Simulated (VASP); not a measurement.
# B6N (P-31m) in VASP: relaxation of cell and atoms with PBE

Aim: the relaxation of cell and atoms of B6N with PBE.

Everything below comes from runs of VASP 6.6.1. Logs are shortened: lines on timing, memory, paths and dates and some standing lists are left out, and cuts for length are marked.

## Step 1: The cell of the first run

It takes space group P-31m (No. 162, trigonal). Conventional cell: a = 4.301 Å, b = 4.301 Å, c = 3.985 Å, α = 90.00°, β = 90.00°, γ = 120.00°. Within 2.6 Å of B (site symmetry m) lie 1 N at 1.76 Å and 12 B at 2.38 to 2.54 Å. N (site symmetry -3m) has 6 B at 1.76 Å within 2.3 Å.

The cell was generated, and may not be a known phase.

## Step 2: Relaxation of cell and atoms, PBE

File INCAR:

```
SYSTEM = B6N
PREC = Accurate
ENCUT = 600
EDIFF = 1E-7
ISMEAR = 0
SIGMA = 0.2
LREAL = .FALSE.
LASPH = .TRUE.
NELM = 120
ALGO = Normal
ISIF = 3
LWAVE = .FALSE.
LCHARG = .FALSE.
GGA = PE
IBRION = 2
NSW = 36
EDIFFG = -0.08
GGA_COMPAT = .FALSE.
NELMIN = 4
```

File KPOINTS:

```
regular mesh
0
G
  4 4 4
  0 0 0
```

File POSCAR:

```
B6N
1.0
    4.3005825400      0.0000000000      0.0000000000
   -2.1502912700      3.7244137300      0.0000000000
    0.0000000000      0.0000000000      3.9852991300
B N
6 1
Direct
    0.6688615100      0.6688615100      0.2607338700
    0.0000000000      0.6688615100      0.7392661300
    0.6688615100      0.0000000000      0.7392661300
    0.3311384900      0.3311384900      0.7392661300
    0.0000000000      0.3311384900      0.2607338700
    0.3311384900      0.0000000000      0.2607338700
    0.0000000000      0.0000000000      0.0000000000
```

Potentials or basis: VASP PAW PBE potentials, release 64 (B, N).

Command:

```bash
$ cat potpaw_PBE.64/B/POTCAR potpaw_PBE.64/N/POTCAR > POTCAR
$ mpirun -np 1 vasp_std > vasp.out
```

OUTCAR:

```text
SYSTEM = B6N
   PREC = Accurate
   ENCUT = 600
   EDIFF = 1E-7
   ISMEAR = 0
   LREAL = .FALSE.
   LASPH = .TRUE.
   NELM = 120
   ISIF = 3
   GGA = PE
   IBRION = 2
   NSW = 36
   EDIFFG = -0.08
   NELMIN = 4

 ion  position               nearest neighbor table
   1  0.669  0.669  0.261-   7 1.76
   2  0.000  0.669  0.739-   7 1.76
   3  0.669  0.000  0.739-   7 1.76
   4  0.331  0.331  0.739-   7 1.76
   5  0.000  0.331  0.261-   7 1.76
   6  0.331  0.000  0.261-   7 1.76
   7  0.000  0.000  0.000-   1 1.76   2 1.76   4 1.76   5 1.76   3 1.76   6 1.76

  LATTYP: Found a hexagonal cell.
 ALAT       =     4.3005825400
 C/A-ratio  =     0.9266882086

  Lattice vectors:

 A1 = (   4.3005825400,   0.0000000000,   0.0000000000)
 A2 = (  -2.1502912700,   3.7244137300,   0.0000000000)
 A3 = (   0.0000000000,   0.0000000000,   3.9852991300)

Analysis of symmetry for initial positions (statically):
=====================================================================
 Subroutine PRICEL returns:
 Original cell was already a primitive cell.

 Routine SETGRP: Setting up the symmetry group for a
 hexagonal supercell.

 Subroutine GETGRP returns: Found 12 space group operations
 (whereof 12 operations were pure point group operations)
 out of a pool of 24 trial point group operations.

The static configuration has the point symmetry D_3d.

Analysis of symmetry for dynamics (positions and initial velocities):
=====================================================================
 Subroutine PRICEL returns:
 Original cell was already a primitive cell.

 Routine SETGRP: Setting up the symmetry group for a
 hexagonal supercell.

 Subroutine GETGRP returns: Found 12 space group operations
 (whereof 12 operations were pure point group operations)
 out of a pool of 24 trial point group operations.

The dynamic configuration has the point symmetry D_3d.

 Subroutine INISYM returns: Found 12 space group operations
 (whereof 12 operations are pure point group operations),
 and found     1 'primitive' translations

----------------------------------------------------------------------------------------

                                     Primitive cell

  volume of cell :      63.8331

  direct lattice vectors                    reciprocal lattice vectors
     4.300582540  0.000000000  0.000000000     0.232526638  0.134249317  0.000000000
    -2.150291270  3.724413730  0.000000000     0.000000000  0.268498634  0.000000000
     0.000000000  0.000000000  3.985299130     0.000000000  0.000000000  0.250922194

  length of vectors
     4.300582540  4.300582539  3.985299130     0.268498634  0.268498634  0.250922194

  position of ions in fractional coordinates (direct lattice)
     0.668861510  0.668861510  0.260733870
     1.000000000  0.668861510  0.739266130
     0.668861510  0.000000000  0.739266130
     0.331138490  0.331138490  0.739266130
     1.000000000  0.331138490  0.260733870
     0.331138490  0.000000000  0.260733870
     0.000000000  0.000000000  0.000000000

  ion indices of the primitive-cell ions
   primitive index   ion index
                 1           1
                 2           2
                 3           3
                 4           4
                 5           5
                 6           6
                 7           7

----------------------------------------------------------------------------------------

 KPOINTS: regular mesh

Automatic generation of k-mesh.
 Grid dimensions read from file:
 generate k-points for:    4    4    4

 Generating k-lattice:

  Cartesian coordinates                     Fractional coordinates (reciprocal lattice)
     0.058131660  0.033562329  0.000000000     0.250000000 -0.000000000  0.000000000
     0.000000000  0.067124659  0.000000000     0.000000000  0.250000000  0.000000000
     0.000000000  0.000000000  0.062730548     0.000000000  0.000000000  0.250000000

  Length of vectors
     0.067124659  0.067124659  0.062730548

  Shift w.r.t. Gamma in fractional coordinates (k-lattice)
     0.000000000  0.000000000  0.000000000

 Subroutine IBZKPT returns following result:
 ===========================================

 Found     13 irreducible k-points:

 Following reciprocal coordinates:
            Coordinates               Weight
  0.000000  0.000000  0.000000      1.000000
  0.250000 -0.000000  0.000000      6.000000
  0.500000 -0.000000  0.000000      3.000000
  0.250000  0.250000  0.000000      6.000000
  0.000000  0.000000  0.250000      2.000000
  0.250000 -0.000000  0.250000     12.000000
  0.500000 -0.000000  0.250000      6.000000
  0.250000  0.250000  0.250000      6.000000
 -0.250000  0.500000  0.250000      6.000000
  0.000000  0.000000  0.500000      1.000000
  0.250000 -0.000000  0.500000      6.000000
  0.500000 -0.000000  0.500000      3.000000
  0.250000  0.250000  0.500000      6.000000
   k-points           NKPTS =     13   k-points in BZ     NKDIM =     13   number of bands    NBANDS=     15
   number of dos      NEDOS =    301   number of ions     NIONS =      7
   total plane-waves  NPLWV =  41472
   dimension x,y,z NGX =    36 NGY =   36 NGZ =   32
   dimension x,y,z NGXF=    72 NGYF=   72 NGZF=   64
   ions per type =               6   1
   NGX,Y,Z   is equivalent  to a cutoff of  13.92, 13.92, 13.35 a.u.
   NGXF,Y,Z  is equivalent  to a cutoff of  27.83, 27.83, 26.70 a.u.
 SYSTEM =  B6N
   PREC   = accura    normal or accurate (medium, high low for compatibility)
   ISTART =      0    job   : 0-new  1-cont  2-samecut
   ICHARG =      2    charge: 1-file 2-atom 10-const
   ISPIN  =      1    spin polarized calculation?
   LNONCOLLINEAR =      F non collinear calculations
   LSORBIT =      F    spin-orbit coupling
   LASPH  =      T    aspherical Exc in radial PAW
   ENCUT  =  600.0 eV  44.10 Ry    6.64 a.u.   8.59  8.59  7.96*2*pi/ulx,y,z
   NELM   =    120;   NELMIN=  4; NELMDL= -5     # of ELM steps
   EDIFF  = 0.1E-06   stopping-criterion for ELM
   LREAL  =      F    real-space projection
   EDIFFG = -.8E-01   stopping-criterion for IOM
   NSW    =     36    number of steps for IOM
   IBRION =      2    ionic relax: 0-MD 1-quasi-New 2-CG
   NFREE  =      1    steps in history (QN), initial steepest desc. (CG)
   ISIF   =      3    stress and relaxation
   ISYM   =      2    0-nonsym 1-usesym 2-fastsym
   POTIM  = 0.5000    time-step for ionic-motion
   TEBEG  =    0.0;   TEEND  =   0.0 temperature during run
   PSTRESS=    0.0 pullay stress
   NELECT =      23.0000    total number of electrons
   NUPDOWN=      -1.0000    fix difference up-down
   EMIN   =  10.00;   EMAX   =-10.00  energy-range for DOS
   EFERMI =   0.00;   METHOD = LEGACY
   ISMEAR =     0;   SIGMA  =   0.20  broadening in eV -4-tet -1-fermi 0-gaus
   EFERMI_NEDOS =   21; number of points for ismear=-14 and -15
   IALGO  =     38    algorithm
   IMIX   =      4    mixing-type and parameters
     AMIX     =   0.40;   BMIX     =  1.00
     AMIX_MAG =   1.60;   BMIX_MAG =  1.00
  volume/ion in A,a.u.               =       9.12        61.54
  Fermi-wavevector in a.u.,A,eV,Ry     =   1.164936  2.201410 18.464138  1.357076
  Thomas-Fermi vector in A             =   2.301468
   LORBIT       =      0    0 simple, 1 ext, 2 COOP (PROOUT), +10 PAW based schemes
   GGA     = PE    functional components
   LHFCALC =     F    Hartree Fock is set to
   AEXX    =    0.0000 exact exchange contribution
   IVDW    =     0    specifies the selected vdW correction
   LEPSILON=     F    determine dielectric tensor
   LRPA    =     F    only Hartree local field effects (RPA)
 conjugate gradient relaxation of ions
 non-spin polarized calculation
 Gauss-broadening in eV      SIGMA  =   0.20
  energy-cutoff  :      600.00
  volume of cell :       63.83
 maximum number of plane-waves:      2152
 NGX is ok and might be reduce to    36

--------------------------------------- Ionic step        1  -------------------------------------------

 number of electron      23.0000000 magnetization

 Free energy of the ion-electron system (eV)
  ---------------------------------------------------
  ext. energy  EPLUGINS =         0.00000000
  ---------------------------------------------------
  free energy    TOTEN  =       -34.28961195 eV

  energy without entropy =      -34.23445217  energy(sigma->0) =      -34.26203206

------------------------ aborting loop because EDIFF is reached ----------------------------------------

  FORCE on cell =-STRESS in cart. coord.  units (eV):
  Direction    XX          YY          ZZ          XY          YZ          ZX
  --------------------------------------------------------------------------------------
  -------------------------------------------------------------------------------------
  Total      -13.5997763    -13.5997763    -16.9103218      0.0000000      0.0000000     -0.0000000
  in kB     -341.3470994   -341.3470992   -424.4400182      0.0000000      0.0000000     -0.0000000
  external PRESSURE =    -369.0447389 kB  Pullay stress =       0.0000000 kB
[... 104 lines left out ...]
  FREE ENERGIE OF THE ION-ELECTRON SYSTEM (eV)
  ---------------------------------------------------
  free  energy   TOTEN  =       -38.1581169092 eV

  energy  without entropy=      -38.1292550097  energy(sigma->0) =      -38.14368596

 E-fermi :  10.0730     XC(G=0): -12.9402

 val. band max:        9.9864264772   @ k =   0.0000   0.0000   0.2500
 cond. band min:      10.1119074393   @ k =   0.0000   0.0000   0.2500
 fundamental gap:      0.1254809621
 Fermi energy:        10.0729566965

 k-point     1 :       0.0000    0.0000    0.0000
  band No.  band energies     occupation
      1     -11.3728      2.00000
      2      -4.1079      2.00000
      3      -0.2181      2.00000
      4      -0.2181      2.00000
      5       0.1228      2.00000
      6       2.5797      2.00000
      7       2.8451      2.00000
      8       3.4018      2.00000
      9       3.4018      2.00000
     10       7.7009      2.00000
     11       7.7009      2.00000
     12       8.5558      2.00000
     13      11.0750      0.00000
     14      11.0750      0.00000
[... 203 lines left out ...]
      2      -5.0773      2.00000
      3      -2.6312      2.00000
      4      -2.3165      2.00000
      5      -1.9645      2.00000
      6      -0.9471      2.00000
      7       5.0868      2.00000
      8       5.1514      2.00000
      9       6.1975      2.00000
     10       7.6092      2.00000
     11       8.7308      2.00000
     12      11.7577      0.00000
     13      12.4324      0.00000
     14      13.2996      0.00000
     15      14.4982      0.00000

[... ionic steps 4 to 15 ...]

--------------------------------------- Ionic step       16  -------------------------------------------

 number of electron      23.0000000 magnetization

------------------------ aborting loop because EDIFF is reached ----------------------------------------
[... 77 lines left out ...]
--------------------------------------- Ionic step       18  -------------------------------------------

 number of electron      23.0000000 magnetization

 Free energy of the ion-electron system (eV)
  ---------------------------------------------------
  ext. energy  EPLUGINS =         0.00000000
  ---------------------------------------------------
  free energy    TOTEN  =       -39.85520009 eV

  energy without entropy =      -39.85353039  energy(sigma->0) =      -39.85436524

 E-fermi :   9.2981     XC(G=0): -12.6526

 val. band max:        9.0176150503   @ k =   0.5000  -0.0000   0.5000
 cond. band min:       9.6471503180   @ k =   0.2500  -0.0000   0.0000
 fundamental gap:      0.6295352677
 Fermi energy:         9.2981419220

 k-point     1 :       0.0000    0.0000    0.0000
  band No.  band energies     occupation
      1     -10.8092      2.00000
      2      -5.6285      2.00000
      3      -2.3972      2.00000
      4       1.6074      2.00000
      5       1.6074      2.00000
      6       2.3207      2.00000
      7       3.4083      2.00000
      8       4.0807      2.00000
      9       4.0807      2.00000
     10       6.1626      2.00000
     11       6.8342      2.00000
     12       6.8342      2.00000
     13       8.5225      2.00000
     14       9.6928      0.00526
[... 249 lines left out ...]
  FREE ENERGIE OF THE ION-ELECTRON SYSTEM (eV)
  ---------------------------------------------------
  free  energy   TOTEN  =       -39.8552000855 eV

  energy  without entropy=      -39.8535303891  energy(sigma->0) =      -39.85436524

 reached required accuracy - stopping structural energy minimisation
```

Wall time 3.7 min (1 thread of Intel Xeon 8481C, shared host); peak memory 0.19 GiB.

Results:

```
Free energy                           : -39.8552 eV
Relaxed volume                        : 6.32 Å³/atom
Relaxed cell                          : a = 3.536 Å, b = 3.536 Å, c = 4.087 Å, α = 90.00°, β = 90.00°, γ = 120.00°
Space group after relaxing (to 0.1 Å) : P-31m (No. 162)
Energy gained by relaxing             : 795.1 meV/atom
Ionic steps                           : 18
Pressure after relaxing               : -0.5 GPa
Largest force after relaxing          : 0.028 eV/Å
Band gap on the k mesh                : zero (an odd number of electrons rules out a gap without spin polarisation)
```

Forces in eV/Å, atoms in the order of the input:
```
B    0.003  0.006  0.027
B   -0.003  0.006 -0.027
B    0.007  0.000 -0.027
B   -0.003 -0.006 -0.027
B    0.003 -0.006  0.027
B   -0.007  0.000  0.027
N    0.000  0.000  0.000
```

Stress tensor (GPa, compression positive):
```
-0.60  0.00  0.00
 0.00 -0.60  0.00
 0.00  0.00 -0.20
```

Step by step:
| step | energy change (eV) | largest force (eV/Å) | pressure (GPa) | volume (Å³) |
| --- | --- | --- | --- | --- |
| 1 | 0.0000 | 1.4234 | -36.90 | 63.83 |
| 2 | -3.7419 | 2.4164 | -4.57 | 46.32 |
| 3 | -3.8685 | 2.4455 | 10.86 | 43.45 |
| 4 | -4.2098 | 1.9578 | 31.40 | 41.17 |
| 5 | -4.5647 | 0.4028 | 18.54 | 42.02 |
| 6 | -4.9291 | 0.6221 | -6.24 | 46.01 |
| 7 | -4.9305 | 0.6310 | -7.90 | 46.36 |
| 8 | -5.2340 | 0.3772 | -7.62 | 46.40 |
| 9 | -5.2535 | 0.9583 | -2.48 | 46.23 |
| 10 | -5.3465 | 0.4635 | -5.72 | 46.35 |
| 11 | -5.4295 | 0.3670 | 0.89 | 44.58 |
| 12 | -5.4298 | 0.3931 | 1.37 | 44.47 |
| 13 | -5.4848 | 0.3660 | 0.64 | 44.22 |
| 14 | -5.4980 | 0.3897 | 0.55 | 44.10 |
| 15 | -5.5138 | 0.4880 | 0.62 | 43.85 |
| 16 | -5.5564 | 0.1673 | 1.35 | 43.83 |
| 17 | -5.5627 | 0.0318 | 2.09 | 43.81 |
| 18 | -5.5656 | 0.0280 | -0.47 | 44.26 |

Final structure:
```
CELL_PARAMETERS angstrom
3.53640 0.00000 0.00000
-1.76820 3.06261 0.00000
0.00000 0.00000 4.08690
ATOMIC_POSITIONS crystal
B 0.63716 0.63716 0.31164
B 0.00000 0.63716 0.68836
B 0.63716 0.00000 0.68836
B 0.36284 0.36284 0.68836
B 0.00000 0.36284 0.31164
B 0.36284 0.00000 0.31164
N 0.00000 0.00000 0.00000
```

Levels at points of the mesh, in eV from the Fermi level:
```
           k point  band 8  band 9  band 10  band 11  band 12  band 13  band 14  band 15
(0.00, 0.00, 0.00)   -5.22   -5.22    -3.14    -2.46    -2.46    -0.78     0.39     2.14
(0.50, 0.00, 0.00)   -7.15   -5.06    -2.24    -0.94     1.06     1.73     3.37     4.20
(0.00, 0.00, 0.50)   -5.28   -5.28    -3.64    -3.64    -2.92    -2.13     1.36     1.36
(0.50, 0.00, 0.50)   -5.20   -3.99    -1.59    -0.28     0.75     4.11     4.40     4.73
```

Caveat: the k points lie up to 0.51 Å⁻¹ apart in the final cell, too coarse for converged energies and pressures of a metal; the volume moved by over 15 % at a fixed basis, so the end points are rough; an odd number of electrons without spin polarisation forces a metal; a magnetic or distorted state may lie lower.

The gap in the log of VASP goes by the Fermi energy; the results here count the filled bands.